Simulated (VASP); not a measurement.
# Ca: single point with PBE

The system is Ca.

```
CELL_PARAMETERS angstrom
0.00000 2.78268 2.78268
2.78268 0.00000 2.78268
2.78268 2.78268 0.00000
ATOMIC_POSITIONS crystal
Ca 0.00000 0.00000 0.00000
```

```yaml
Program: VASP 6.6.1
Task: single point
Functional: PBE
Potentials_or_basis: VASP PAW PBE potentials, release 64 (Ca_sv)
Cutoff: 500 eV
k_mesh: 8 × 8 × 8
Occupations: fermi-dirac, width 0.02 eV
Spin: no spin polarisation
Dipole_correction: no
Further_INCAR_settings: ALGO = Normal; EDIFF = 1e-06; NBANDS = 11
```

```yaml
Pressure: -0.4 GPa
Band_gap_on_the_k_mesh: zero (bands 5 and 6 overlap by 0.39 eV)
```

Levels at points of the mesh, in eV from the Fermi level:
| k point | band 2 | band 3 | band 4 | band 5 | band 6 | band 7 | band 8 | band 9 |
| --- | --- | --- | --- | --- | --- | --- | --- | --- |
| (0.00, 0.00, 0.00) | -22.91 | -22.91 | -22.91 | -3.92 | 2.38 | 2.38 | 2.38 | 3.42 |
| (0.50, 0.00, 0.00) | -23.04 | -22.93 | -22.93 | -0.91 | -0.11 | 2.27 | 2.27 | 4.09 |
| (0.50, 0.50, 0.00) | -23.03 | -22.96 | -22.96 | -0.37 | 0.66 | 0.99 | 4.08 | 4.27 |

Wall time 20 s on 1 thread of Intel Xeon 8481C, on a shared host, peak memory 0.16 GiB.
